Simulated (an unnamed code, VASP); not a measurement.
**Cu: VASP beside the unnamed code**

```xyz
1
Lattice="-1.3295 1.3295 1.2512 1.3295 -1.3295 1.2512 1.3295 1.3295 -1.2512" Properties=species:S:1:pos:R:3 pbc="T T T"
Cu    0.0000    0.0000    0.0000
```

Change from the starting cell: strain -0.080 along x and y, -0.080 along z, atoms carried along.

Alike in both runs: task single point; functional PBEsol; k mesh 30 × 30 × 30; occupations gaussian, width 0.15 eV; no spin polarisation.

```csv
,VASP,unnamed code
version,VASP 6.6.1,unnamed code
potentials or method,"VASP PAW PBE potentials, release 64 (Cu)","scalar-relativistic, plane waves, PAW"
plane-wave cutoff (eV),520,420
valence electrons in the cell,11,19
```

|  | VASP | unnamed code | unnamed code less VASP |
| --- | --- | --- | --- |
| gap on the k mesh at the Fermi level (eV) | none | none | - |
| pressure (GPa) | 78.1 | 77.2 | -0.89 |
| traceless stress, the component that is largest in VASP (GPa) | 1.17 | 1.15 | -0.022 |

VASP's potentials were made for PBE, not for PBEsol. A gap of «none» marks a metal or a gap that the smearing closes. Both programs put the cell under a high pressure, so it lies far from rest at this level. With one functional, cell and mesh, what is left measures potentials, basis and numerics. VASP's potentials hold 11 valence electrons a cell and the unnamed code's 19, so a difference there can come from the potentials and not from the codes.

Noted on VASP's run: the cell as given lies far from equilibrium.

Cost of the runs:

- unnamed code: 26 s of wall time on 2 threads of an Intel Xeon at 2.5 GHz (Skylake/Cascade Lake), started by `dft run input.yaml --threads 2 --pin off --max-ram 5120MiB --backend cpu --events-out ev --progress --plain --runs-dir out`.

Each run was timed once on a shared host, so it is rough. A run may also have computed things that aren't shown. The unnamed code was a development build. These times show the scale of the cost.
